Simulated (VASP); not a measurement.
Wanted: the native input for a VASP 6.6.1 run.

- Task: G0W0 quasiparticle levels
- Functional: r2SCAN
- Potentials or basis: VASP PAW PBE potentials, release 64 (In_d_GW, Se_GW)
- Cutoff: 500 eV
- k mesh: 4 × 4 × 4
- Occupations: gaussian, width 0.01 eV
- Spin: no spin polarisation
- Dipole correction: no
- GW scheme: G0W0
- GW iterations: 1
- Cutoff of the response function: 80
- Frequency points: 96
- Empty bands: 172
- Further INCAR settings: ALGO = EVGW0; EDIFF = 1e-08; NBANDS = 191

The system is InSe.

```
In Se
1.0
     5.87913   -2.05490    0.06814
     5.87913    2.05490    0.06814
    -1.68332    0.00000    4.38589
In Se
2 2
Direct
  0.11320 0.11320 0.96513
  0.88680 0.88680 0.03487
  0.34258 0.34258 0.35094
  0.65742 0.65742 0.64906
```

One way to write it, as run:

POSCAR

```
InSe
1.0
    5.8791298252     -2.0549041859      0.0681377044
    5.8791298252      2.0549041859      0.0681377044
   -1.6833233377      0.0000000000      4.3858890713
In Se
2 2
Direct
    0.1131987520      0.1131987520      0.9651310456
    0.8868012480      0.8868012480      0.0348689544
    0.3425800513      0.3425800513      0.3509438167
    0.6574199487      0.6574199487      0.6490561833
```

INCAR.step1

```
SYSTEM = InSe
  PREC = Accurate
  ENCUT = 500
  EDIFF = 1E-8
  ISMEAR = 0
  SIGMA = 0.01
  LREAL = .FALSE.
  LASPH = .TRUE.
  NELM = 60
  ALGO = Normal
  LWAVE = .TRUE.
  LCHARG = .FALSE.
  METAGGA = R2SCAN
  LMIXTAU = .TRUE.
```

INCAR.step2

```
SYSTEM = InSe
  PREC = Accurate
  ENCUT = 500
  EDIFF = 1E-8
  ISMEAR = 0
  SIGMA = 0.01
  LREAL = .FALSE.
  LASPH = .TRUE.
  NELM = 1
  ALGO = Exact
  LWAVE = .TRUE.
  LCHARG = .FALSE.
  METAGGA = R2SCAN
  LMIXTAU = .TRUE.
  NBANDS = 191
  LOPTICS = .TRUE.
  ISTART = 1
```

INCAR.step3

```
SYSTEM = InSe
  PREC = Accurate
  ENCUT = 500
  EDIFF = 1E-8
  ISMEAR = 0
  SIGMA = 0.01
  LREAL = .FALSE.
  LASPH = .TRUE.
  ALGO = EVGW0
  LWAVE = .FALSE.
  LCHARG = .FALSE.
  METAGGA = R2SCAN
  LMIXTAU = .TRUE.
  NELMGW = 1
  NBANDS = 191
  ENCUTGW = 80.0
  NOMEGA = 96
  PRECFOCK = Fast
  ISTART = 1
  NBANDSGW = 27
  OMEGAMAX = 20
```

KPOINTS

```
Automatic mesh
0
G
  4 4 4
  0 0 0
```

Potentials or basis: VASP PAW PBE potentials, release 64 (In_d_GW, Se_GW).

The run is started by

```console
$ cat potpaw_PBE.64/In_d_GW/POTCAR potpaw_PBE.64/Se_GW/POTCAR > POTCAR
$ cp INCAR.step1 INCAR
$ mpirun -np 1 vasp_std > vasp.out
$ cp INCAR.step2 INCAR
$ mpirun -np 1 vasp_std > vasp.out
$ cp INCAR.step3 INCAR
$ mpirun -np 1 vasp_std > vasp.out
```

It gave:

| Quantity | Value |
| --- | --- |
| Quasiparticle gap | 1.93 eV |
| Least direct quasiparticle gap | 2.00 eV |
| Band gap of the starting levels on the mesh | 1.56 eV |
| Least direct gap of the starting levels on the mesh | 1.61 eV |

Caveat: the k points lie up to 0.41 Å⁻¹ apart; bands, screening cutoff and mesh are small and nothing is extrapolated, so the quasiparticle values aren't converged; spin-orbit coupling is left out, which moves the levels of the heavy elements.

It took 69 min on 1 thread of AMD EPYC 9R45 96-Core Processor (Zen 5), with other jobs on the host, peak memory 3.6 GiB.
